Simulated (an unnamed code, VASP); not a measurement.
## Li2S: VASP beside the unnamed code

```
Li S
1.0
     0.00000    2.84529    2.84529
     2.87432    0.00000    2.84529
     2.87432    2.84529    0.00000
Li S
2 1
Direct
  0.25000 0.25000 0.25000
  0.75000 0.75000 0.75000
  0.00000 0.00000 0.00000
```

Change from the starting cell: uniaxial_x strain +1.0%.

Alike in both runs: task single point; functional r2SCAN; k mesh 8 × 8 × 8; no spin polarisation.

|  | VASP | unnamed code |
| --- | --- | --- |
| version | VASP 6.6.1 | unnamed code |
| potentials or method | VASP PAW PBE potentials, release 64 (Li_sv, S) | plane waves, PAW |
| plane-wave cutoff (eV) | 830 | 500 |
| occupations | gaussian, width 0.01 eV | fixed |
| valence electrons in the cell | 12 | 12 |

The unnamed code gave:

```
gap on the k mesh at the Fermi level (eV)                     : 3.85
pressure (GPa)                                                : -0.4
traceless stress, the component that is largest in VASP (GPa) : -0.46
```

Question: Estimate VASP's values.

Answer: gap on the k mesh at the Fermi level (eV): 3.84; pressure (GPa): -0.6; traceless stress, the component that is largest in VASP (GPa): -0.47.

VASP's potentials were made for PBE, not for r2SCAN.

How long it took:

|  | VASP | unnamed code |
| --- | --- | --- |
| wall time | not given | 2.7 s |
| run on | 1 core | 4 threads |
| processor | Intel Xeon Platinum 8488C (Sapphire Rapids) | Arm Neoverse N1 |
| launch command | `mpirun -np 1 vasp_std > vasp.out` | `dft run input.yaml --threads 4 --pin off --max-ram 3686MiB --backend cpu --events-out ev --progress --plain --runs-dir out` |

Each run was timed once on a host shared with other jobs, which can slow it. A time includes anything else that the run computed. The unnamed code was a development build. These times show the scale of the cost.
